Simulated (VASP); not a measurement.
A run of VASP 6.6.1 is set up as follows.

File INCAR:

```
SYSTEM = Ni
PREC = Accurate ; ENCUT = 520
EDIFF = 1E-7 ; ISMEAR = -1
SIGMA = 0.05 ; LREAL = .FALSE.
LASPH = .TRUE. ; NELM = 150
ALGO = Normal ; ISIF = 2
LWAVE = .FALSE. ; LCHARG = .FALSE.
ISPIN = 2 ; MAGMOM = 0.4 0.4
LORBIT = 11 ; LMAXMIX = 4
GGA = PE ; ISYM = 0
NBANDS = 21
```

The input KPOINTS:

```
Automatic mesh
0
G
  8 14 12
  0 0 0
```

Contents of POSCAR:

```
Ni
1.0
   -1.7666800000     -3.5333600000     -1.7666800000
   -1.7666800000      0.0000000000     -1.7666800000
    1.7666800000      0.0000000000     -1.7666800000
Ni
2
Direct
    0.0000000000      0.0000000000      0.0000000000
    0.5000000000      0.0000000000      0.5000000000
```

Potentials or basis: VASP PAW PBE potentials, release 64 (Ni).

Command:

```sh
$ cat potpaw_PBE.64/Ni/POTCAR > POTCAR
$ mpirun -np 1 vasp_std > vasp.out
```

Problem. What does it give for the pressure?

Solution. -2.3 GPa.

Problem. Estimate the net moment.

Solution. 1.27 μB per cell.

Problem. Predict the site moments.

Solution. Ni +0.65 μB.

Stress tensor (GPa, compression positive):
```
-2.40  0.01 -0.13
 0.01 -2.24  0.01
-0.13  0.01 -2.40
```

Time and hardware: the PBE single point behind this (2 atoms in its input) took 16 min on one MPI rank of Intel Xeon 8259CL. The host was shared with other jobs, which can slow a run.
